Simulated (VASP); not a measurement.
# As in VASP: single point with PBEsol

Aim: the single point of As with PBEsol.

Everything below comes from runs of VASP 6.6.1. Logs are shortened: lines on timing, memory, paths and dates and some standing lists are left out, and cuts for length are marked.

**1. The cell of the first run**

The cell holds a slab with vacuum, 2 atoms: a = 3.518 Å, b = 3.518 Å, c = 23.620 Å, α = 90.00°, β = 90.00°, γ = 120.00°.

**2. Single point, PBEsol**

File INCAR:

```
  ALGO = Normal
  DIPOL = 0.5 0.5 0.642
  EDIFF = 1E-6
  ENCUT = 400
  GGA = PS
  GGA_COMPAT = F
  IDIPOL = 3
  ISIF = 2
  ISMEAR = 0
  LASPH = T
  LCHARG = F
  LDIPOL = T
  LREAL = F
  LWAVE = F
  NBANDS = 12
  NELM = 120
  NELMDL = -8
  PREC = Accurate
  SIGMA = 0.04
```

File KPOINTS:

```
k-points
0
Gamma
  12 12 1
```

File POSCAR:

```
As
1.0
    3.5175514993      0.0000000000      0.0000000000
   -1.7587757496      3.0462889575      0.0000000000
    0.0000000000      0.0000000000     23.6200000000
As
2
Direct
    0.3333333333      0.6666666667      0.6124074977
    0.6666666667      0.3333333333      0.6717055135
```

Potentials or basis: VASP PAW PBE potentials, release 64 (As).

Command:

```
$ cat potpaw_PBE.64/As/POTCAR > POTCAR
$ mpirun -np 1 vasp_std > vasp.out
```

OUTCAR:

```text
EDIFF = 1E-6
   ENCUT = 400
   GGA = PS
   ISIF = 2
   ISMEAR = 0
   LASPH = T
   LREAL = F
   NELM = 120
   NELMDL = -8
   PREC = Accurate

 ion  position               nearest neighbor table
   1  0.333  0.667  0.612-   2 2.47   2 2.47   2 2.47
   2  0.667  0.333  0.672-   1 2.47   1 2.47   1 2.47

  LATTYP: Found a hexagonal cell.
 ALAT       =     3.5175514993
 C/A-ratio  =     6.7148981343

  Lattice vectors:

 A1 = (   3.5175514993,   0.0000000000,   0.0000000000)
 A2 = (  -1.7587757496,   3.0462889575,   0.0000000000)
 A3 = (   0.0000000000,   0.0000000000,  23.6200000000)

Analysis of symmetry for initial positions (statically):
=====================================================================
 Subroutine PRICEL returns:
 Original cell was already a primitive cell.

 Routine SETGRP: Setting up the symmetry group for a
 hexagonal supercell.

 Subroutine GETGRP returns: Found 12 space group operations
 (whereof  6 operations were pure point group operations)
 out of a pool of 24 trial point group operations.

The static configuration has the point symmetry C_3v.
 The point group associated with its full space group is D_3d.

Analysis of symmetry for dynamics (positions and initial velocities):
=====================================================================
 Subroutine PRICEL returns:
 Original cell was already a primitive cell.

 Routine SETGRP: Setting up the symmetry group for a
 hexagonal supercell.

 Subroutine GETGRP returns: Found 12 space group operations
 (whereof  6 operations were pure point group operations)
 out of a pool of 24 trial point group operations.

The dynamic configuration has the point symmetry C_3v.
 The point group associated with its full space group is D_3d.

 Subroutine INISYM returns: Found 12 space group operations
 (whereof  6 operations are pure point group operations),
 and found     1 'primitive' translations

----------------------------------------------------------------------------------------

                                     Primitive cell

  volume of cell :     253.0996

  direct lattice vectors                    reciprocal lattice vectors
     3.517551499  0.000000000  0.000000000     0.284288659  0.164134134  0.000000000
    -1.758775750  3.046288957  0.000000000     0.000000000  0.328268268  0.000000000
     0.000000000  0.000000000 23.620000000     0.000000000  0.000000000  0.042337003

  length of vectors
     3.517551499  3.517551499 23.620000000     0.328268268  0.328268268  0.042337003

[... 90 lines left out ...]
   EFERMI_NEDOS =   21; number of points for ismear=-14 and -15
   IALGO  =     38    algorithm
   IMIX   =      4    mixing-type and parameters
     AMIX     =   0.40;   BMIX     =  1.00
     AMIX_MAG =   1.60;   BMIX_MAG =  1.00
  volume/ion in A,a.u.               =     126.55       854.00
  Fermi-wavevector in a.u.,A,eV,Ry     =   0.557585  1.053683  4.230064  0.310901
  Thomas-Fermi vector in A             =   1.592243
   LORBIT       =      0    0 simple, 1 ext, 2 COOP (PROOUT), +10 PAW based schemes
   GGA     = PS    functional components
   LHFCALC =     F    Hartree Fock is set to
   AEXX    =    0.0000 exact exchange contribution
   IVDW    =     0    specifies the selected vdW correction
   LEPSILON=     F    determine dielectric tensor
   LRPA    =     F    only Hartree local field effects (RPA)
 non-spin polarized calculation
 Gauss-broadening in eV      SIGMA  =   0.04
  energy-cutoff  :      400.00
  volume of cell :      253.10
 maximum number of plane-waves:      4616
 NGX is ok and might be reduce to    24

 dipolmoment           0.000000      0.000000     -0.000000 electrons x Angstroem

 number of electron      10.0000001 magnetization

 dipolmoment           0.000000      0.000000      0.000002 electrons x Angstroem

 Free energy of the ion-electron system (eV)
  ---------------------------------------------------
  ext. energy  EPLUGINS =         0.00000000
  ---------------------------------------------------
  free energy    TOTEN  =       -10.00783072 eV

  energy without entropy =      -10.00783072  energy(sigma->0) =      -10.00783072

 E-fermi :  -3.3240     XC(G=0):  -2.2637

 val. band max:       -3.5458050239   @ k =   0.0000   0.0000   0.0000
 cond. band min:      -2.1612389056   @ k =   0.3333   0.0000   0.0000
 fundamental gap:      1.3845661182
 Fermi energy:        -3.3239885482

 k-point     1 :       0.0000    0.0000    0.0000
  band No.  band energies     occupation
      1     -17.6124      2.00000
      2     -11.0434      2.00000
      3      -4.4814      2.00000
      4      -3.5458      2.00000
      5      -3.5458      2.00000
      6      -1.4028      0.00000
      7      -0.0097      0.00000
      8      -0.0097      0.00000
      9       1.1842      0.00000
     10       1.4318      0.00000
     11       1.9370      0.00000
     12       2.2980      0.00000
[... 256 lines left out ...]
 k-point    19 :       0.3333    0.3333    0.0000
  band No.  band energies     occupation
      1     -13.7699      2.00000
      2     -13.7699      2.00000
      3      -8.3868      2.00000
      4      -5.8230      2.00000
      5      -5.8230      2.00000
      6      -1.9193      0.00000
      7       0.9188      0.00000
      8       0.9188      0.00000
      9       4.4142      0.00000
     10       5.5392      0.00000
     11       5.5392      0.00000
     12       6.2322      0.00000

------------------------ aborting loop because EDIFF is reached ----------------------------------------

 vacuum level on the upper side and lower side of the slab       (xc-potential included)        -0.007        -0.008

  FORCE on cell =-STRESS in cart. coord.  units (eV):
  Direction    XX          YY          ZZ          XY          YZ          ZX
  --------------------------------------------------------------------------------------
  -------------------------------------------------------------------------------------
  Total        0.4317976      0.4317976      0.0889889      0.0000000      0.0000000      0.0000000
  in kB        2.7333757      2.7333757      0.5633199      0.0000000      0.0000000      0.0000000
  external PRESSURE =       2.0100238 kB  Pullay stress =       0.0000000 kB

 VOLUME and BASIS-vectors are now :
 -----------------------------------------------------------------------------
  energy-cutoff  :      400.00
  volume of cell :      253.10
      direct lattice vectors                 reciprocal lattice vectors
     3.517551499  0.000000000  0.000000000     0.284288659  0.164134134  0.000000000
    -1.758775750  3.046288957  0.000000000     0.000000000  0.328268268  0.000000000
     0.000000000  0.000000000 23.620000000     0.000000000  0.000000000  0.042337003

 POSITION                                       TOTAL-FORCE (eV/Angst)
 -----------------------------------------------------------------------------------
     -0.00000      2.03086     14.46507         0.000000     -0.000000     -0.069354
      1.75878      1.01543     15.86568        -0.000000      0.000000      0.069354
 -----------------------------------------------------------------------------------
    total drift:                                0.000000     -0.000000      0.000016

  FREE ENERGIE OF THE ION-ELECTRON SYSTEM (eV)
  ---------------------------------------------------
  free  energy   TOTEN  =       -10.0078307239 eV

  energy  without entropy=      -10.0078307239  energy(sigma->0) =      -10.00783072

 vacuum level on the upper side and lower side of the slab         1.644         1.644
```

It took 60 s on 1 thread of Intel Xeon 8481C, shared host; peak memory 0.28 GiB.

What came out:

| Property | Result |
| --- | --- |
| Free energy | -10.0078 eV |
| Largest force | 0.069 eV/Å |
| Band gap on the k mesh | 1.38 eV (least direct gap 2.14 eV) |

Forces on the atoms (eV/Å):
```
As   0.000  0.000 -0.069
As   0.000  0.000  0.069
```

Levels at points of the mesh, in eV from the valence-band top:
```
           k point  band 3  band 4  band 5  band 6  band 7  band 8
(0.00, 0.00, 0.00)   -0.94    0.00    0.00    2.14    3.54    3.54
(0.50, 0.00, 0.00)   -3.77   -2.06   -1.90    1.81    2.86    4.50
```

Caveat: the PAW data sets were made with another functional, which shifts forces and pressure a little.
